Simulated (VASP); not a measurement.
# TiC (Fm-3m) in VASP: single point with PBE

Aim: the single point of TiC with PBE.

Program: VASP 6.6.1. These are calculated values, not measurements. Logs are shortened: lines on timing, memory, paths and dates and some standing lists are left out, and cuts for length are marked.

### Step 1. The cell of the first run

The structure is cubic, space group Fm-3m (No. 225). Conventional cell: a = 4.333 Å, b = 4.333 Å, c = 4.333 Å, α = 90.00°, β = 90.00°, γ = 90.00°. Within 2.9 Å of Ti (site symmetry m-3m) lie 6 C at 2.17 Å. Within 2.9 Å of C (site symmetry m-3m) lie 6 Ti at 2.17 Å.

### Step 2. Single point, PBE

File INCAR:

```
  PREC = Accurate
  ENCUT = 600
  EDIFF = 1E-6
  ISMEAR = 0
  SIGMA = 0.1
  LREAL = F
  LASPH = T
  NELM = 120
  ALGO = Normal
  ISIF = 2
  LWAVE = F
  LCHARG = F
  GGA = PE
  NBANDS = 15
  GGA_COMPAT = F
```

File KPOINTS:

```
regular mesh
0
Gamma
  16 16 16
```

File POSCAR:

```
TiC
1.0
    0.0000000000      2.1664817155      2.1664817155
    2.1664817155      0.0000000000      2.1664817155
    2.1664817155      2.1664817155      0.0000000000
Ti C
1 1
Direct
    0.0000000000      0.0000000000      0.0000000000
    0.5000000000      0.5000000000      0.5000000000
```

Potentials or basis: VASP PAW PBE potentials, release 64 (Ti_sv, C).

Run with:

```console
$ cat potpaw_PBE.64/Ti_sv/POTCAR potpaw_PBE.64/C/POTCAR > POTCAR
$ mpirun -np 1 vasp_std > vasp.out
```

OUTCAR:

```text
PREC = Accurate
   ENCUT = 600
   EDIFF = 1E-6
   ISMEAR = 0
   LREAL = F
   LASPH = T
   NELM = 120
   ISIF = 2
   GGA = PE

 ion  position               nearest neighbor table
   1  0.000  0.000  0.000-   2 2.17   2 2.17   2 2.17   2 2.17   2 2.17   2 2.17
   2  0.500  0.500  0.500-   1 2.17   1 2.17   1 2.17   1 2.17   1 2.17   1 2.17

  LATTYP: Found a face centered cubic cell.
 ALAT       =     4.3329634310

  Lattice vectors:

 A1 = (   0.0000000000,   2.1664817155,   2.1664817155)
 A2 = (   2.1664817155,   0.0000000000,   2.1664817155)
 A3 = (   2.1664817155,   2.1664817155,   0.0000000000)

Analysis of symmetry for initial positions (statically):
=====================================================================
 Subroutine PRICEL returns:
 Original cell was already a primitive cell.

 Routine SETGRP: Setting up the symmetry group for a
 face centered cubic supercell.

 Subroutine GETGRP returns: Found 48 space group operations
 (whereof 48 operations were pure point group operations)
 out of a pool of 48 trial point group operations.

The static configuration has the point symmetry O_h .

Analysis of symmetry for dynamics (positions and initial velocities):
=====================================================================
 Subroutine PRICEL returns:
 Original cell was already a primitive cell.

 Routine SETGRP: Setting up the symmetry group for a
 face centered cubic supercell.

 Subroutine GETGRP returns: Found 48 space group operations
 (whereof 48 operations were pure point group operations)
 out of a pool of 48 trial point group operations.

The dynamic configuration has the point symmetry O_h .

 Subroutine INISYM returns: Found 48 space group operations
 (whereof 48 operations are pure point group operations),
 and found     1 'primitive' translations

----------------------------------------------------------------------------------------

                                     Primitive cell

  volume of cell :      20.3374

  direct lattice vectors                    reciprocal lattice vectors
     0.000000000  2.166481715  2.166481715    -0.230788931  0.230788931  0.230788931
     2.166481715  0.000000000  2.166481715     0.230788931 -0.230788931  0.230788931
     2.166481715  2.166481715  0.000000000     0.230788931  0.230788931 -0.230788931

  length of vectors
     3.063867825  3.063867825  3.063867825     0.399738155  0.399738155  0.399738155

  position of ions in fractional coordinates (direct lattice)
     0.000000000  0.000000000  0.000000000
     0.500000000  0.500000000  0.500000000

  ion indices of the primitive-cell ions
   primitive index   ion index
                 1           1
                 2           2

----------------------------------------------------------------------------------------

 KPOINTS: regular mesh

Automatic generation of k-mesh.
 Grid dimensions read from file:
 generate k-points for:   16   16   16

 Generating k-lattice:

  Cartesian coordinates                     Fractional coordinates (reciprocal lattice)
    -0.014424308  0.014424308  0.014424308     0.062500000  0.000000000  0.000000000
     0.014424308 -0.014424308  0.014424308     0.000000000  0.062500000  0.000000000
     0.014424308  0.014424308 -0.014424308     0.000000000  0.000000000  0.062500000

  Length of vectors
     0.024983635  0.024983635  0.024983635

  Shift w.r.t. Gamma in fractional coordinates (k-lattice)
     0.000000000  0.000000000  0.000000000

 Subroutine IBZKPT returns following result:
 ===========================================

 Found    145 irreducible k-points:

 Following reciprocal coordinates:
            Coordinates               Weight
  0.000000  0.000000  0.000000      1.000000
  0.062500  0.000000  0.000000      8.000000
  0.125000  0.000000  0.000000      8.000000
  0.187500  0.000000  0.000000      8.000000
  0.250000  0.000000  0.000000      8.000000
  0.312500  0.000000  0.000000      8.000000
[... 16 lines left out ...]
 -0.125000  0.062500  0.000000     24.000000
 -0.062500  0.062500  0.000000     12.000000
 [... further k-points ...]
   k-points           NKPTS =    145   k-points in BZ     NKDIM =    145   number of bands    NBANDS=     15
   number of dos      NEDOS =    301   number of ions     NIONS =      2
   total plane-waves  NPLWV =  13824
   dimension x,y,z NGX =    24 NGY =   24 NGZ =   24
   dimension x,y,z NGXF=    48 NGYF=   48 NGZF=   48
   ions per type =               1   1
   NGX,Y,Z   is equivalent  to a cutoff of  13.02, 13.02, 13.02 a.u.
   NGXF,Y,Z  is equivalent  to a cutoff of  26.04, 26.04, 26.04 a.u.
 SYSTEM =  unknown system
   PREC   = accura    normal or accurate (medium, high low for compatibility)
   ISTART =      0    job   : 0-new  1-cont  2-samecut
   ICHARG =      2    charge: 1-file 2-atom 10-const
   ISPIN  =      1    spin polarized calculation?
   LNONCOLLINEAR =      F non collinear calculations
   LSORBIT =      F    spin-orbit coupling
   LASPH  =      T    aspherical Exc in radial PAW
   ENCUT  =  600.0 eV  44.10 Ry    6.64 a.u.   6.12  6.12  6.12*2*pi/ulx,y,z
   NELM   =    120;   NELMIN=  2; NELMDL= -5     # of ELM steps
   EDIFF  = 0.1E-05   stopping-criterion for ELM
   LREAL  =      F    real-space projection
   EDIFFG = 0.1E-04   stopping-criterion for IOM
   NSW    =      0    number of steps for IOM
   IBRION =     -1    ionic relax: 0-MD 1-quasi-New 2-CG
   NFREE  =      0    steps in history (QN), initial steepest desc. (CG)
   ISIF   =      2    stress and relaxation
   ISYM   =      2    0-nonsym 1-usesym 2-fastsym
   POTIM  = 0.5000    time-step for ionic-motion
   TEBEG  =    0.0;   TEEND  =   0.0 temperature during run
   PSTRESS=    0.0 pullay stress
   NELECT =      16.0000    total number of electrons
   NUPDOWN=      -1.0000    fix difference up-down
   EMIN   =  10.00;   EMAX   =-10.00  energy-range for DOS
   EFERMI =   0.00;   METHOD = LEGACY
   ISMEAR =     0;   SIGMA  =   0.10  broadening in eV -4-tet -1-fermi 0-gaus
   EFERMI_NEDOS =   21; number of points for ismear=-14 and -15
   IALGO  =     38    algorithm
   IMIX   =      4    mixing-type and parameters
     AMIX     =   0.40;   BMIX     =  1.00
     AMIX_MAG =   1.60;   BMIX_MAG =  1.00
  volume/ion in A,a.u.               =      10.17        68.62
  Fermi-wavevector in a.u.,A,eV,Ry     =   1.511297  2.855937 31.075957  2.284018
  Thomas-Fermi vector in A             =   2.621373
   LORBIT       =      0    0 simple, 1 ext, 2 COOP (PROOUT), +10 PAW based schemes
   GGA     = PE    functional components
   LHFCALC =     F    Hartree Fock is set to
   AEXX    =    0.0000 exact exchange contribution
   IVDW    =     0    specifies the selected vdW correction
   LEPSILON=     F    determine dielectric tensor
   LRPA    =     F    only Hartree local field effects (RPA)
 non-spin polarized calculation
 Gauss-broadening in eV      SIGMA  =   0.10
  energy-cutoff  :      600.00
  volume of cell :       20.34
 maximum number of plane-waves:       700
   NGX = 13   NGY = 13   NGZ = 13

 number of electron      16.0000000 magnetization

 Free energy of the ion-electron system (eV)
  ---------------------------------------------------
  ext. energy  EPLUGINS =         0.00000000
  ---------------------------------------------------
  free energy    TOTEN  =       -18.71010455 eV

  energy without entropy =      -18.70806821  energy(sigma->0) =      -18.70908638

 E-fermi :   9.3940     XC(G=0): -12.6922

 val. band max:        9.3752679846   @ k =  -0.0625   0.0625   0.0000
 cond. band min:       9.3964321489   @ k =   0.1250   0.1250   0.0000
 fundamental gap:      0.0211641643
 Fermi energy:         9.3939698746

 k-point     1 :       0.0000    0.0000    0.0000
  band No.  band energies     occupation
      1     -47.1921      2.00000
      2     -23.2172      2.00000
      3     -23.2172      2.00000
      4     -23.2172      2.00000
      5      -2.9917      2.00000
      6      10.0930      0.00000
      7      10.0930      0.00000
      8      10.0930      0.00000
      9      11.0753      0.00000
     10      11.0753      0.00000
     11      11.0753      0.00000
     12      11.1103      0.00000
     13      11.1103      0.00000
     14      19.8666      0.00000
     15      23.4278      0.00000

 k-point     2 :       0.0625    0.0000    0.0000
  band No.  band energies     occupation
      1     -47.1894      2.00000
      2     -23.2368      2.00000
      3     -23.2191      2.00000
      4     -23.2191      2.00000
      5      -2.9038      2.00000
      6       9.6491      0.00031
      7       9.8844      0.00000
      8       9.8844      0.00000
      9      10.4255      0.00000
     10      10.4255      0.00000
     11      11.3140      0.00000
     12      12.0972      0.00000
     13      12.0972      0.00000
     14      20.0274      0.00000
     15      23.4632      0.00000

 k-point     3 :       0.1250    0.0000    0.0000
  band No.  band energies     occupation
      1     -47.1815      2.00000
      2     -23.2920      2.00000
      3     -23.2243      2.00000
      4     -23.2243      2.00000
      5      -2.6443      2.00000
      6       8.7723      2.00000
      7       9.1162      1.99991
      8       9.1162      1.99991
      9      10.5074      0.00000
     10      10.5074      0.00000
     11      11.6422      0.00000
     12      13.1576      0.00000
     13      13.1576      0.00000
     14      20.4174      0.00000
     15      23.4819      0.00000
[... 343 lines left out ...]
 k-point    23 :      -0.1250    0.0625    0.0000
  band No.  band energies     occupation
      1     -47.1758      2.00000
      2     -23.3241      2.00000
      3     -23.2425      2.00000
      4     -23.2217      2.00000
      5      -2.4510      2.00000
      6       8.2821      2.00000
      7       8.6046      2.00000
      8       8.8163      2.00000
      9      10.3993      0.00000
     10      10.9454      0.00000
     11      11.9524      0.00000
     12      13.0056      0.00000
     13      14.1227      0.00000
     14      20.6797      0.00000
     15      23.4624      0.00000

 k-point    24 :      -0.0625    0.0625    0.0000
  band No.  band energies     occupation
      1     -47.1849      2.00000
      2     -23.2637      2.00000
      3     -23.2301      2.00000
      4     -23.2184      2.00000
      5      -2.7593      2.00000
      6       9.1823      1.99724
      7       9.3678      1.28848
      8       9.3753      1.20859
      9      10.2035      0.00000
     10      10.7772      0.00000
     11      11.6641      0.00000
     12      12.2197      0.00000
     13      13.0809      0.00000
     14      20.2743      0.00000
     15      23.4958      0.00000

 [... further k-points ...]

------------------------ aborting loop because EDIFF is reached ----------------------------------------

  FORCE on cell =-STRESS in cart. coord.  units (eV):
  Direction    XX          YY          ZZ          XY          YZ          ZX
  --------------------------------------------------------------------------------------
  -------------------------------------------------------------------------------------
  Total        0.0105652      0.0105652      0.0105652     -0.0000000      0.0000000      0.0000000
  in kB        0.8323292      0.8323292      0.8323292     -0.0000000      0.0000000      0.0000000
  external PRESSURE =       0.8323292 kB  Pullay stress =       0.0000000 kB

 VOLUME and BASIS-vectors are now :
 -----------------------------------------------------------------------------
  energy-cutoff  :      600.00
  volume of cell :       20.34
      direct lattice vectors                 reciprocal lattice vectors
     0.000000000  2.166481715  2.166481715    -0.230788931  0.230788931  0.230788931
     2.166481715  0.000000000  2.166481715     0.230788931 -0.230788931  0.230788931
     2.166481715  2.166481715  0.000000000     0.230788931  0.230788931 -0.230788931

 POSITION                                       TOTAL-FORCE (eV/Angst)
 -----------------------------------------------------------------------------------
      0.00000      0.00000      0.00000         0.000000      0.000000      0.000000
      2.16648      2.16648      2.16648        -0.000000     -0.000000     -0.000000
 -----------------------------------------------------------------------------------
    total drift:                                0.000000     -0.000000     -0.000000

  FREE ENERGIE OF THE ION-ELECTRON SYSTEM (eV)
  ---------------------------------------------------
  free  energy   TOTEN  =       -18.7101045533 eV

  energy  without entropy=      -18.7080682065  energy(sigma->0) =      -18.70908638
```

Wall time 51 s (1 thread of Intel Xeon (Emerald Rapids), shared host); peak memory 0.18 GiB.

Results:

```
Free energy            : -18.7101 eV
Pressure               : 0.1 GPa
Band gap on the k mesh : zero (bands 8 and 9 overlap by 1.10 eV)
```

The gap in the log of VASP goes by the Fermi energy; the results here count the filled bands.